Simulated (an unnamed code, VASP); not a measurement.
**One calculation of Gd, two programs**

INCAR

```
SYSTEM = Gd
PREC = Accurate ; ENCUT = 520
EDIFF = 1E-7 ; ISMEAR = -1
SIGMA = 0.05 ; LREAL = .FALSE.
LASPH = .TRUE. ; NELM = 150
ALGO = Normal ; ISIF = 2
LWAVE = .FALSE. ; LCHARG = .TRUE.
ISPIN = 2 ; MAGMOM = 7
LORBIT = 11 ; LMAXMIX = 6
GGA = CA ; LELF = .TRUE.
LVHAR = .TRUE. ; NBANDS = 19
```

The input KPOINTS:

```
Automatic mesh
0
G
  9 9 9
  0 0 0
```

Contents of POSCAR:

```
Gd
1.0
   -2.0647159654      2.0647159654      2.0647159654
    2.0647159654     -2.0647159654      2.0647159654
    2.0647159654      2.0647159654     -2.0647159654
Gd
1
Direct
    0.0000000000      0.0000000000      0.0000000000
```

File input.yaml:

```yaml
crystal:
  lattice:
    - [-2.0647159654, 2.0647159654, 2.0647159654]
    - [2.0647159654, -2.0647159654, 2.0647159654]
    - [2.0647159654, 2.0647159654, -2.0647159654]
  atoms:
    - { symbol: Gd, position: [0.0, 0.0, 0.0], spin: 7.0 }
kpoints:
  mp_grid: { grid: [9, 9, 9] }
scf:
  occupations: { method: fermi_dirac, width: 0.05 }
hamiltonian:
  xc: lda
  pseudopotentials: { kind: all_electron, lapw: { basis_error: 0.001 } }
magnetization:
  spin_polarized: true
output:
  forces: true
  stress: true
  eigenvalues: true
```

Change from the starting cell: volume scaled by 1.06.

Alike in both runs: task single point; functional LDA; k mesh 9 × 9 × 9; occupations fermi-dirac, width 0.05 eV; collinear spin.

```csv
,VASP,unnamed code
version,VASP 6.6.1,unnamed code
potentials or method,"VASP PAW PBE potentials, release 64 (Gd), cutoff 520 eV","all-electron LAPW, scalar-relativistic"
```

VASP gave:

| Property | Result |
| --- | --- |
| gap on the k mesh at the Fermi level (eV) | none |
| pressure (GPa) | -5.3 |
| net moment per atom (μB) | 7.45 |
| size of the moment on the site where the two differ most (μB) | 6.91 |

Q: What did the unnamed code give for the same quantities?

A: gap on the k mesh at the Fermi level (eV): none; pressure (GPa): -5.4; net moment per atom (μB): 7.54; size of the moment on the site where the two differ most (μB): 7.38.

VASP's potentials were made for PBE, not for LDA. LDA's correlation is that of Perdew and Zunger in VASP and of Perdew and Wang (1992) in the unnamed code. Site moments also hang on the region over which each program counts them. A gap of «none» marks a metal or a gap that the smearing closes. The unnamed code ran all-electron here, and VASP with PAW potentials.

Neither program's run includes spin-orbit coupling. Noted on the unnamed code's run: the open f shell may have settled in a state that isn't the lowest.

Run times:

- unnamed code: 5.7 s of wall time on 2 threads of an Arm Neoverse V2, started by `dft run input.yaml --threads 2 --pin off --max-ram 6144MiB --backend cpu --events-out ev --progress --plain --runs-dir out`.

Each run was timed once on a host shared with other jobs, which can slow it. A time includes anything else that the run computed. The unnamed code was a development build. These times show the scale of the cost.
